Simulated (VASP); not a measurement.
Wanted: the native input for a VASP 6.6.1 run.

| Property | Result |
| --- | --- |
| Task | single point |
| Functional | PBEsol |
| Potentials or basis | VASP PAW PBE potentials, release 64 (Ga_d) |
| Cutoff | 520 eV |
| k mesh | 24 × 24 × 24 |
| Occupations | gaussian, width 0.15 eV |
| Spin | no spin polarisation |
| Dipole correction | no |
| Further INCAR settings | ALGO = Fast; EDIFF = 1e-06; NBANDS = 12 |

The structure of Ga lies in POSCAR:

```
Ga
1.0
   -1.4040000000      1.4040000000      2.2735800000
    1.4040000000     -1.4040000000      2.2735800000
    1.4040000000      1.4040000000     -2.2735800000
Ga
1
Direct
    0.0000000000      0.0000000000      0.0000000000
```

This cell differs from its parent crystal: strain +0.0200 x Voigt [0, 0, 1, 0, 0, 0].

These files were run (other wordings do the same):

INCAR

```
SYSTEM = Ga
  PREC = Accurate
  ENCUT = 520
  EDIFF = 1E-6
  ISMEAR = 0
  SIGMA = 0.15
  LREAL = .False.
  LASPH = .True.
  NELM = 60
  ALGO = Fast
  ISIF = 2
  LWAVE = .False.
  LCHARG = .False.
  GGA = PS
  NBANDS = 12
```

KPOINTS

```
regular mesh
0
Gamma
  24 24 24
  0 0 0
```

Potentials or basis: VASP PAW PBE potentials, release 64 (Ga_d).

Run with:

```sh
$ cat potpaw_PBE.64/Ga_d/POTCAR > POTCAR
$ mpirun -np 1 vasp_std > vasp.out
```

Results of the run:

```json
{
  "Pressure": "-0.6 GPa",
  "Band gap on the k mesh": "zero (an odd number of electrons rules out a gap without spin polarisation)"
}
```

Caveat: the cell differs from its parent crystal (strain +0.0200 x Voigt [0, 0, 1, 0, 0, 0]); the PAW data sets were made with another functional, which shifts forces and pressure a little.

Run time: 2.5 min on 1 thread of Intel(R) Xeon(R) Platinum 8259CL CPU @ 2.50GHz (Skylake/Cascade Lake), with other jobs on the host, peak memory 0.32 GiB.
